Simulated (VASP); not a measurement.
Here is a VASP 6.6.1 calculation.

Contents of INCAR:

```
PREC = Accurate
ENCUT = 520
EDIFF = 1E-7
ISMEAR = 0
SIGMA = 0.15
LREAL = False
LASPH = True
NELM = 80
ALGO = Fast
ISIF = 2
LWAVE = False
LCHARG = False
GGA = PS
NBANDS = 36
```

KPOINTS

```
Automatic mesh
0
Gamma
  10 10 10
```

Contents of POSCAR:

```
CoSi
1.0
    4.3858255181      0.0000000000      0.0000000000
    0.0000000000      4.3858255181      0.0000000000
    0.0000000000      0.0000000000      4.2542507526
Co Si
4 4
Direct
    0.1456446764      0.1456446764      0.1456446764
    0.3543553236      0.8543553236      0.6456446764
    0.6456446764      0.3543553236      0.8543553236
    0.8543553236      0.6456446764      0.3543553236
    0.8433288500      0.8433288500      0.8433288500
    0.6566711500      0.1566711500      0.3433288500
    0.3433288500      0.6566711500      0.1566711500
    0.1566711500      0.3433288500      0.6566711500
```

Potentials or basis: VASP PAW PBE potentials, release 64 (Co, Si).

Command:

```bash
$ cat potpaw_PBE.64/Co/POTCAR potpaw_PBE.64/Si/POTCAR > POTCAR
$ mpirun -np 1 vasp_std > vasp.out
```

Problem. Estimate the pressure.

Solution. 8.6 GPa.

Problem. Estimate the largest force.

Solution. 0.097 eV/Å.

Problem. Predict the band gap on the k mesh.

Solution. Zero (bands 26 and 27 overlap by 0.25 eV).

Forces on the atoms (eV/Å):
```
Co   0.007  0.014  0.096
Co  -0.007 -0.014  0.096
Co   0.007 -0.014 -0.096
Co  -0.007  0.014 -0.096
Si  -0.014  0.038  0.066
Si   0.014 -0.038  0.066
Si  -0.014 -0.038 -0.066
Si   0.014  0.038 -0.066
```

Caveat: the cell differs from its parent crystal (strain +0.000 along x and y, -0.030 along z); the stress differs along the axes, from 5 to 15 GPa; the PAW data sets were made with another functional, which shifts forces and pressure a little; the run has no spin polarisation. Spin polarisation is off, so any magnetic state and its effect on volume and gap are missing.

The PBEsol single point behind this (8 atoms in its input) needed 22 min of wall time on one MPI rank of virtual AMD Turin. The host was shared with other jobs.
